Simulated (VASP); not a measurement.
Runs of VASP 6.6.1 on CaSe. The structure is that of space group P6_3/mmc (No. 194), or close to it. The cells are those of the table. 

```csv
task,level,potentials or basis,cell,k mesh,cutoff (eV),smearing,gap on the mesh (eV),pressure (GPa)
single point,PBE,"VASP PAW PBE potentials, release 64 (Ca_sv, Se)","a = 5.006, b = 5.006, c = 5.876 Å, angles 90.0, 90.0, 120.0°, 4 atoms",6 × 6 × 2,520,gaussian 0.01 eV,2.43,(b)
single point,LDA,"VASP PAW LDA potentials, release 64 (Ca_sv, Se)","a = 5.006, b = 5.006, c = 5.876 Å, angles 90.0, 90.0, 120.0°, 4 atoms",6 × 6 × 4,520,gaussian 0.01 eV,(c),-2.5
single point,r2SCAN,"VASP PAW PBE potentials, release 64 (Ca_sv, Se)","a = 5.006, b = 5.006, c = 5.876 Å, angles 90.0, 90.0, 120.0°, 4 atoms",6 × 6 × 4,520,gaussian 0.01 eV,2.89,0.2
single point,PBEsol,"VASP PAW PBE potentials, release 64 (Ca_sv, Se)","a = 4.964, b = 4.964, c = 5.809 Å, angles 90.0, 90.0, 120.0°, 4 atoms",6 × 6 × 4,520,fermi-dirac 0.02 eV,2.30,0.1
single point,PBE,"VASP PAW PBE potentials, release 64 (Ca_sv, Se)","a = 5.006, b = 5.006, c = 5.876 Å, angles 90.0, 90.0, 120.0°, 4 atoms",6 × 6 × 4,520,fermi-dirac 0.02 eV,2.44,(a)
single point,PBE,"VASP PAW PBE potentials, release 64 (Ca_sv, Se)","a = 5.029, b = 5.029, c = 5.895 Å, angles 90.0, 90.0, 120.0°, 4 atoms",6 × 6 × 4,520,fermi-dirac 0.02 eV,2.47,0.1
single point,r2SCAN,"VASP PAW PBE potentials, release 64 (Ca_sv, Se)","a = 5.006, b = 5.006, c = 5.876 Å, angles 90.0, 90.0, 120.0°, 4 atoms",6 × 6 × 4,520,fermi-dirac 0.02 eV,2.89,0.2
relaxation of cell and atoms,PBEsol,"VASP PAW PBE potentials, release 64 (Ca_sv, Se)","relaxed from a = 5.029, b = 5.029, c = 5.895 Å, angles 90.0, 90.0, 120.0°, 4 atoms",6 × 6 × 4,600,fermi-dirac 0.02 eV,2.31,0.0
```

Alike in all rows: no spin polarisation.

Q: Estimate the missing entries.

A: (a) 0.6; (b) 0.7; (c) 2.27.

Caveats: some runs use coarse meshes; the structure was generated, so it needn't be the stable form of CaSe; the PAW data sets were made with another functional, which shifts forces and pressure a little (at least some runs).

A k mesh can miss the band edges, and the runs leave out spin-orbit coupling on Se.

Wall time of the runs with 4 atoms in the input: LDA single point, 30 s; PBE single point (3 runs), 29 to 43 s each; PBEsol single point, 33 s; PBEsol cell relaxation, 92 s; r2SCAN single point (2 runs), 2 to 2.3 min each. They ran on one MPI rank of Intel Xeon 6975P-C (Granite Rapids). Launch command: `mpirun -np 1 vasp_std > vasp.out`. This isn't a like-for-like benchmark. The hosts were shared with other jobs, which can slow a run.
